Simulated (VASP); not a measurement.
# Ta2Co7Ni7 in VASP: single point with PBE

Aim: the single point of Ta2Co7Ni7 with PBE.

All numbers are computed with VASP 6.6.1; they aren't measurements. Logs are shortened: lines on timing, memory, paths and dates and some standing lists are left out, and cuts for length are marked.

**1. The cell of the first run**

The cell holds a disordered packing, 16 atoms: a = 5.109 Å, b = 5.995 Å, c = 6.105 Å, α = 93.30°, β = 89.94°, γ = 89.96°.

**2. Single point, PBE, collinear spin, ferromagnetic start**

INCAR reads:

```
ALGO = Fast
EDIFF = 1E-6
ENCUT = 520
GGA = PE
ISIF = 2
ISMEAR = 0
ISPIN = 2
ISYM = 0
LASPH = True
LCHARG = False
LMAXMIX = 4
LORBIT = 11
LREAL = Auto
LWAVE = False
MAGMOM = 3 3 3 3 3 3 3 2 2 2 2 2 2 2 0 0
NBANDS = 96
NELM = 150
PREC = Accurate
SIGMA = 0.1
```

KPOINTS reads:

```
Automatic mesh
0
Gamma
  3 2 2
  0 0.5 0.5
```

POSCAR reads:

```
Ta2Co7Ni7
1.0
    5.1088701856      0.0181428761      0.0097548470
   -0.0165812825      5.9923442703     -0.1719673327
   -0.0050323068     -0.1761726617      6.1027350273
Co Ni Ta
7 7 2
Direct
    0.6410989449      0.3114256475      0.6634604636
    0.4049232899      0.4872573710      1.0021259601
    0.1438690405      0.7922962804      0.1656260127
    0.6409455662      0.7149337600      0.7442073163
    0.8770120735      0.0465986678      0.9078850028
    0.1427051115      0.7392675494      0.7459108329
    0.3967751108      0.5646854030      0.4181824668
    0.4090362556      0.0472502270      0.9104502262
    0.6452035655      0.8136988948      0.1658414150
    0.3952501385      0.9741750297      0.4950269902
    0.8751183400      0.4858359487      1.0022160746
    0.8890568304      0.5640931334      0.4177278732
    0.6425949289      0.2300545132      0.2551346733
    0.8901639634      0.9760235766      0.4977495574
    0.1444259909      0.3155920495      0.6915922836
    0.1417145821      0.2183775049      0.2189753481
```

Potentials or basis: VASP PAW PBE potentials, release 64 (Co, Ni, Ta_pv).

Started as:

```
cat potpaw_PBE.64/Co/POTCAR potpaw_PBE.64/Ni/POTCAR potpaw_PBE.64/Ta_pv/POTCAR > POTCAR
mpirun -np 1 vasp_std > vasp.out
```

OUTCAR:

```text
EDIFF = 1E-6
   ENCUT = 520
   GGA = PE
   ISIF = 2
   ISMEAR = 0
   ISPIN = 2
   ISYM = 0
   LASPH = True
   LORBIT = 11
   LREAL = Auto
   NELM = 150
   PREC = Accurate

 ion  position               nearest neighbor table
   1  0.641  0.311  0.663-   4 2.44  13 2.51   7 2.52  12 2.53  14 2.54   8 2.54  15 2.54   5 2.54
                            10 2.55  11 2.56   2 2.57  15 2.58
   2  0.405  0.487  0.002-  11 2.40   3 2.43   4 2.46   9 2.47  15 2.49  16 2.53  13 2.55   7 2.56
                             1 2.57   6 2.61   8 2.66  11 2.71
   3  0.144  0.792  0.166-   2 2.43  11 2.46   7 2.48  12 2.49   9 2.55  16 2.56   6 2.56   9 2.56
                            10 2.58  14 2.60   8 2.62   5 2.63
   4  0.641  0.715  0.744-   1 2.44   2 2.46  11 2.46   7 2.48   8 2.48  12 2.49   5 2.49   6 2.55
                            10 2.56   6 2.57  14 2.57   9 2.61
   5  0.877  0.047  0.908-   8 2.39   6 2.45   9 2.47   4 2.49  16 2.51  14 2.52  15 2.54   1 2.54
                            13 2.62   3 2.63  11 2.66   8 2.72
   6  0.143  0.739  0.746-   5 2.45   8 2.46  14 2.49  10 2.50  15 2.54   4 2.55   7 2.56  12 2.56
                             3 2.56   4 2.57   2 2.61  11 2.63
   7  0.397  0.565  0.418-  10 2.47   4 2.48   3 2.48  12 2.52  13 2.52   1 2.52   9 2.54   2 2.56
                             6 2.56  12 2.59  15 2.64  16 2.68
   8  0.409  0.047  0.910-   5 2.39   6 2.46   9 2.47   4 2.48  16 2.50  15 2.54   1 2.54  10 2.55
                            13 2.61   3 2.62   2 2.66   5 2.72
   9  0.645  0.814  0.166-  11 2.45   5 2.47   8 2.47   2 2.47  10 2.52  13 2.52  14 2.53  12 2.53
                             7 2.54   3 2.55   3 2.56   4 2.61
  10  0.395  0.974  0.495-   7 2.47   6 2.50  13 2.52   9 2.52  14 2.53   1 2.55   8 2.55   4 2.56
                             3 2.58  14 2.58  16 2.64  15 2.64
  11  0.875  0.486  0.002-   2 2.40   9 2.45   4 2.46   3 2.46  15 2.51  13 2.53  16 2.53  12 2.55
                             1 2.56   6 2.63   5 2.66   2 2.71
  12  0.889  0.564  0.418-   3 2.49   4 2.49  14 2.49   7 2.52  13 2.52   1 2.53   9 2.53  11 2.55
                             6 2.56   7 2.59  15 2.65  16 2.67
  13  0.643  0.230  0.255-   1 2.51  10 2.52   7 2.52  12 2.52   9 2.52  14 2.52  11 2.53   2 2.55
                            16 2.56  16 2.57   8 2.61   5 2.62
  14  0.890  0.976  0.498-  12 2.49   6 2.49   5 2.52  13 2.52  10 2.53   9 2.53   1 2.54   4 2.57
                            10 2.58   3 2.60  16 2.63  15 2.64
  15  0.144  0.316  0.692-   2 2.49  11 2.51   8 2.54   5 2.54   6 2.54   1 2.54   1 2.58  14 2.64
                             7 2.64  10 2.64  12 2.65  16 2.91  16 3.30
  16  0.142  0.218  0.219-   8 2.50   5 2.51   2 2.53  11 2.53   3 2.56  13 2.56  13 2.57  14 2.63
                            10 2.64  12 2.67   7 2.68  15 2.91  15 3.30

IMPORTANT INFORMATION: All symmetrisations will be switched off!
NOSYMM: (Re-)initialisation of all symmetry stuff for point group C_1.

----------------------------------------------------------------------------------------

                                     Primitive cell

  volume of cell :     186.6772

  direct lattice vectors                    reciprocal lattice vectors
     5.108870186  0.018142876  0.009754847     0.195735714  0.000546701  0.000177185
    -0.016581282  5.992344270 -0.171967333    -0.000602322  0.167016280  0.004820899
    -0.005032307 -0.176172662  6.102735027    -0.000329844  0.004705433  0.163996520

  length of vectors
     5.108911713  5.994834239  6.105279432     0.195736558  0.167086929  0.164064343

  position of ions in fractional coordinates (direct lattice)
     0.641098945  0.311425648  0.663460464
     0.404923290  0.487257371  0.002125960
     0.143869041  0.792296280  0.165626013
     0.640945566  0.714933760  0.744207316
     0.877012073  0.046598668  0.907885003
     0.142705111  0.739267549  0.745910833
[... 8 lines left out ...]
     0.144425991  0.315592049  0.691592284
     0.141714582  0.218377505  0.218975348

  ion indices of the primitive-cell ions
   primitive index   ion index
                 1           1
                 2           2
                 3           3
                 4           4
                 5           5
                 6           6
[... 8 lines left out ...]
                15          15
                16          16

----------------------------------------------------------------------------------------

 KPOINTS: Automatic mesh

Automatic generation of k-mesh.
 Grid dimensions read from file:
 generate k-points for:    3    2    2

 Generating k-lattice:

  Cartesian coordinates                     Fractional coordinates (reciprocal lattice)
     0.065245238  0.000182234  0.000059062     0.333333333  0.000000000 -0.000000000
    -0.000301161  0.083508140  0.002410450    -0.000000000  0.500000000  0.000000000
    -0.000164922  0.002352717  0.081998260     0.000000000  0.000000000  0.500000000
[... 36 lines left out ...]
   ENCUT  =  520.0 eV  38.22 Ry    6.18 a.u.   9.50 11.15 11.35*2*pi/ulx,y,z
   NELM   =    150;   NELMIN=  2; NELMDL= -5     # of ELM steps
   EDIFF  = 0.1E-05   stopping-criterion for ELM
   LREAL  =      T    real-space projection
   EDIFFG = 0.1E-04   stopping-criterion for IOM
   NSW    =      0    number of steps for IOM
   IBRION =     -1    ionic relax: 0-MD 1-quasi-New 2-CG
   NFREE  =      0    steps in history (QN), initial steepest desc. (CG)
   ISIF   =      2    stress and relaxation
   ISYM   =      0    0-nonsym 1-usesym 2-fastsym
   POTIM  = 0.5000    time-step for ionic-motion
   TEBEG  =    0.0;   TEEND  =   0.0 temperature during run
   PSTRESS=    0.0 pullay stress
   NELECT =     155.0000    total number of electrons
   NUPDOWN=      -1.0000    fix difference up-down
   EMIN   =  10.00;   EMAX   =-10.00  energy-range for DOS
   EFERMI =   0.00;   METHOD = LEGACY
   ISMEAR =     0;   SIGMA  =   0.10  broadening in eV -4-tet -1-fermi 0-gaus
   EFERMI_NEDOS =   21; number of points for ismear=-14 and -15
   IALGO  =     68    algorithm
   IMIX   =      4    mixing-type and parameters
     AMIX     =   0.40;   BMIX     =  1.00
     AMIX_MAG =   1.60;   BMIX_MAG =  1.00
  volume/ion in A,a.u.               =      11.67        78.73
  Fermi-wavevector in a.u.,A,eV,Ry     =   1.538704  2.907728 32.213274  2.367609
  Thomas-Fermi vector in A             =   2.645035
   LORBIT       =     11    0 simple, 1 ext, 2 COOP (PROOUT), +10 PAW based schemes
   GGA     = PE    functional components
   LHFCALC =     F    Hartree Fock is set to
   AEXX    =    0.0000 exact exchange contribution
   IVDW    =     0    specifies the selected vdW correction
   LEPSILON=     F    determine dielectric tensor
   LRPA    =     F    only Hartree local field effects (RPA)
 spin polarized calculation
 RMM-DIIS sequential band-by-band and
 Gauss-broadening in eV      SIGMA  =   0.10
  energy-cutoff  :      520.00
  volume of cell :      186.68
 maximum number of plane-waves:      5028
 NGX is ok and might be reduce to    40

 number of electron     154.9999984 magnetization       9.7888377

 number of electron     154.9999984 magnetization      10.5830535

 Free energy of the ion-electron system (eV)
  ---------------------------------------------------
  ext. energy  EPLUGINS =         0.00000000
  ---------------------------------------------------
  free energy    TOTEN  =      -112.26007429 eV

  energy without entropy =     -112.17428549  energy(sigma->0) =     -112.21717989

 E-fermi :   9.2445     XC(G=0): -13.2312

 val. band max:        9.2406731933   @ k =  -0.3333  -0.2500   0.2500
 cond. band min:       9.2463689915   @ k =  -0.3333   0.2500   0.2500
 fundamental gap:      0.0056957982
 Fermi energy:         9.2444624851

 spin component 1

 k-point     1 :       0.0000    0.2500    0.2500
  band No.  band energies     occupation
      1     -25.4094      1.00000
      2     -25.3002      1.00000
      3     -25.2183      1.00000
      4     -25.1960      1.00000
      5     -25.1458      1.00000
      6     -25.0423      1.00000
[... 541 lines left out ...]
     88      10.2435      0.00000
     89      10.5419      0.00000
 Fermi energy:         9.2444624851

 spin component 2

 k-point     1 :       0.0000    0.2500    0.2500
  band No.  band energies     occupation
      1     -25.5481      1.00000
      2     -25.4238      1.00000
      3     -25.3753      1.00000
      4     -25.3500      1.00000
      5     -25.3134      1.00000
      6     -25.1833      1.00000
[... 541 lines left out ...]
     88      10.6959      0.00000
     89      11.0176      0.00000
 [bands above 89 left out]

------------------------ aborting loop because EDIFF is reached ----------------------------------------

  FORCE on cell =-STRESS in cart. coord.  units (eV):
  Direction    XX          YY          ZZ          XY          YZ          ZX
  --------------------------------------------------------------------------------------
  -------------------------------------------------------------------------------------
  Total       -0.1522664      0.0319633     -0.0932450     -0.1121047      0.0637489      0.0275228
  in kB       -1.3068428      0.2743289     -0.8002854     -0.9621510      0.5471321      0.2362175
  external PRESSURE =      -0.6109331 kB  Pullay stress =       0.0000000 kB

 VOLUME and BASIS-vectors are now :
 -----------------------------------------------------------------------------
  energy-cutoff  :      520.00
  volume of cell :      186.68
      direct lattice vectors                 reciprocal lattice vectors
     5.108870186  0.018142876  0.009754847     0.195735714  0.000546701  0.000177185
    -0.016581282  5.992344270 -0.171967333    -0.000602322  0.167016280  0.004820899
    -0.005032307 -0.176172662  6.102735027    -0.000329844  0.004705433  0.163996520

 POSITION                                       TOTAL-FORCE (eV/Angst)
 -----------------------------------------------------------------------------------
      3.26679      1.76092      4.00162         0.009625     -0.000926      0.010285
      2.06061      2.92679     -0.06687         0.032205     -0.001492      0.013928
      0.72104      4.72114      0.87593         0.001397     -0.016762      0.003718
      3.25891      4.16465      4.42501        -0.004561      0.005978      0.000043
      4.47520      0.13520      5.54112        -0.009631      0.002038     -0.008491
      0.71305      4.30113      4.42636        -0.009383      0.017054     -0.001459
[... 8 lines left out ...]
      0.72914      1.77192      4.16774        -0.002013     -0.003800     -0.016966
      0.71928      1.27259      1.30018        -0.017395      0.013098      0.006143
 -----------------------------------------------------------------------------------
    total drift:                               -0.005227      0.000229     -0.002258

  FREE ENERGIE OF THE ION-ELECTRON SYSTEM (eV)
  ---------------------------------------------------
  free  energy   TOTEN  =      -112.2600742886 eV

  energy  without entropy=     -112.1742854854  energy(sigma->0) =     -112.21717989

 total charge

# of ion       s       p       d       tot
------------------------------------------
    1        0.484   0.501   7.304   8.288
    2        0.496   0.514   7.337   8.347
    3        0.464   0.480   7.256   8.200
    4        0.472   0.474   7.233   8.179
    5        0.491   0.500   7.337   8.329
    6        0.466   0.489   7.254   8.209
[... 8 lines left out ...]
   15        0.405   6.215   2.341   8.962
   16        0.405   6.211   2.324   8.939
--------------------------------------------------
tot          7.750  19.488 114.042 141.280

 magnetization (x)

# of ion       s       p       d       tot
------------------------------------------
    1       -0.002  -0.020   1.267   1.245
    2       -0.005  -0.028   1.071   1.037
    3       -0.002  -0.018   1.483   1.463
    4        0.001  -0.023   1.713   1.691
    5       -0.005  -0.024   1.037   1.008
    6       -0.003  -0.024   1.529   1.502
[... 8 lines left out ...]
   15       -0.008  -0.022  -0.242  -0.272
   16       -0.007  -0.018  -0.207  -0.232
--------------------------------------------------
tot         -0.092  -0.432  11.439  10.915
```

It took 24 min on 1 thread of Oxide Virtual Turin-like, shared host; peak memory 0.42 GiB.

Results:

* Free energy: -112.2601 eV
* Pressure: -0.1 GPa
* Largest force: 0.036 eV/Å
* Net moment: 10.58 μB per cell
* Site moments: Co +1.25, +1.04, +1.46, +1.69, +1.01, +1.50, +1.26; Ni +0.25, +0.52, +0.29, +0.26, +0.33, +0.31 (each value once); Ta -0.27, -0.23 μB
* Valence electrons inside the program's atomic spheres: Co 8.29, 8.35, 8.20, 8.18, 8.33, 8.21, 8.26; Ni 9.42, 9.29, 9.35, 9.43, 9.36, 9.37 (each value once); Ta 8.96, 8.94

Forces in eV/Å, atoms in the order of the input:
```
Co   0.010 -0.001  0.010
Co   0.032 -0.001  0.014
Co   0.001 -0.017  0.004
Co  -0.005  0.006  0.000
Co  -0.010  0.002 -0.008
Co  -0.009  0.017 -0.001
Co   0.010 -0.001 -0.023
Ni   0.026  0.009 -0.005
Ni   0.005 -0.011  0.012
Ni   0.000  0.008  0.006
Ni  -0.024 -0.016  0.021
Ni  -0.007 -0.029 -0.017
Ni   0.001  0.011 -0.004
Ni  -0.010  0.014  0.003
Ta  -0.002 -0.004 -0.017
Ta  -0.017  0.013  0.006
```

Stress tensor (GPa, compression positive):
```
-0.13 -0.10  0.02
-0.10  0.03  0.05
 0.02  0.05 -0.08
```

Caveat: the k points lie up to 0.52 Å⁻¹ apart; spin-orbit coupling is left out, which moves the levels of the heavy elements.
